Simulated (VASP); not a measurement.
# Zr3Cu: single point with LDA

Zr3Cu:

```
Zr Cu
1.0
     4.21221    0.00000    0.00000
     0.00000    4.21221    0.00000
     0.00000    0.00000    4.21221
Zr Cu
3 1
Direct
  0.50000 0.50000 0.00000
  0.00000 0.50000 0.50000
  0.50000 0.00000 0.50000
  0.00000 0.00000 0.00000
```

```yaml
Program: VASP 6.6.1
Task: single point
Functional: LDA
Potentials_or_basis: VASP PAW LDA potentials, release 64 (Zr_sv, Cu)
Cutoff: 600 eV
k_mesh: 4 × 4 × 4
Occupations: methfessel-paxton, width 0.1 eV
Spin: no spin polarisation
Dipole_correction: no
Further_INCAR_settings: ALGO = Normal; EDIFF = 1e-06; NBANDS = 32
```

The pressure is 0.4 GPa. The band gap on the k mesh is zero (an odd number of electrons rules out a gap without spin polarisation).

Levels at points of the mesh, in eV from the Fermi level:
| k point | band 20 | band 21 | band 22 | band 23 | band 24 | band 25 | band 26 | band 27 | band 28 | band 29 |
| --- | --- | --- | --- | --- | --- | --- | --- | --- | --- | --- |
| (0.00, 0.00, 0.00) | -1.14 | -1.14 | -1.14 | -0.55 | -0.55 | 3.07 | 3.07 | 3.07 | 3.37 | 3.37 |
| (0.50, 0.00, 0.00) | -2.44 | -1.27 | -0.83 | -0.83 | 0.79 | 1.18 | 1.18 | 1.59 | 2.10 | 2.43 |
| (0.50, 0.50, 0.00) | -2.09 | -1.28 | -0.79 | -0.38 | -0.38 | -0.25 | 1.35 | 1.35 | 2.41 | 2.41 |
| (0.50, 0.50, 0.50) | -1.52 | -1.52 | 0.91 | 0.91 | 0.91 | 0.98 | 0.98 | 0.98 | 2.37 | 2.97 |

It took 88 s on 1 thread of Intel Xeon 8481C, on a shared host, peak memory 0.18 GiB.

Caveat: the k points lie up to 0.37 Å⁻¹ apart, too coarse for converged energies and pressures of a metal.
